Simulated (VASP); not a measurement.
Wanted: the native input for a VASP 6.6.1 run.

- Task: single point
- Functional: PBEsol
- Potentials or basis: VASP PAW PBE potentials, release 64 (Co, O)
- Cutoff: 520 eV
- k mesh: 10 × 10 × 5
- Occupations: fermi-dirac, width 0.05 eV
- Spin: no spin polarisation
- Dipole correction: no
- Further INCAR settings: ALGO = Normal; EDIFF = 1e-06; NBANDS = 23

The structure of CoO lies in POSCAR:

```
CoO
1.0
    3.1976457435      0.0000000000      0.0000000000
   -1.5988228718      2.7692424462      0.0000000000
    0.0000000000      0.0000000000      5.2287097100
Co O
2 2
Direct
    0.3333333333      0.6666666667      0.5033624100
    0.0000000000      0.0000000000      0.0034741400
    0.3333333333      0.6666666667      0.8715556000
    0.0000000000      0.0000000000      0.3716088500
```

The input as run:

INCAR

```
SYSTEM = CoO
  PREC = Accurate
  ENCUT = 520
  EDIFF = 1E-6
  ISMEAR = -1
  SIGMA = 0.05
  LREAL = .False.
  LASPH = .True.
  NELM = 80
  ALGO = Normal
  ISIF = 2
  LWAVE = .False.
  LCHARG = .True.
  GGA = PS
  LELF = .True.
  LVHAR = .True.
  NBANDS = 23
```

KPOINTS

```
regular mesh
0
Gamma
  10 10 5
  0 0 0
```

Potentials or basis: VASP PAW PBE potentials, release 64 (Co, O).

Run with:

```console
$ cat potpaw_PBE.64/Co/POTCAR potpaw_PBE.64/O/POTCAR > POTCAR
$ mpirun -np 1 vasp_std > vasp.out
```

It gave:

```json
{
 "Pressure": "-22.1 GPa",
 "Largest force": "0.083 eV/Å",
 "Band gap on the k mesh": "zero (bands 15 and 16 overlap by 1.01 eV)"
}
```

Caveat: the stress differs along the axes, from -25 to -17 GPa; the PAW data sets were made with another functional, which shifts forces and pressure a little; the run has no spin polarisation; semilocal functionals often make such compounds metallic where correlation or magnetic order opens a gap, which also shifts bond lengths.

Wall time 110 s on 1 thread of Oxide Virtual Turin-like Processor, on a shared host, peak memory 0.15 GiB.
